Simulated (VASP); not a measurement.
Input of a VASP 6.6.1 run:

Contents of INCAR:

```
PREC = Accurate
ENCUT = 500
EDIFF = 1E-7
ISMEAR = -1
SIGMA = 0.08
LREAL = False
LASPH = True
NELM = 120
ALGO = Normal
ISIF = 3
LWAVE = False
LCHARG = False
IBRION = 2
NSW = 60
EDIFFG = -0.005
GGA_COMPAT = False
NELMIN = 4
```

KPOINTS

```
regular mesh
0
Gamma
  18 18 18
```

The input POSCAR:

```
Au
1.0
    0.0000000000      2.0229441107      2.0229441107
    2.0229441107      0.0000000000      2.0229441107
    2.0229441107      2.0229441107      0.0000000000
Au
1
Direct
    0.0000000000      0.0000000000      0.0000000000
```

Potentials or basis: VASP PAW LDA potentials, release 64 (Au).

Run with:

```bash
$ cat potpaw_LDA.64/Au/POTCAR > POTCAR
$ mpirun -np 1 vasp_std > vasp.out
```

Problem. Estimate the relaxed volume.

Solution. 16.63 Å³/atom.

Problem. Estimate the band gap on the k mesh.

Solution. Zero (an odd number of electrons rules out a gap without spin polarisation).

Step by step:
```csv
step,energy change (eV),largest force (eV/Å),pressure (GPa),volume (Å³)
1,0.0000,0.0000,0.84,16.56
2,0.0005,0.0000,-1.55,16.77
3,-0.0002,0.0000,0.00,16.63
```

Caveat: spin-orbit coupling is left out, which moves the levels of the heavy elements.

Run time: the LDA cell relaxation behind this took 35 s of wall time on one MPI rank of Intel Xeon 8481C. The host was shared with other jobs, which can slow a run.
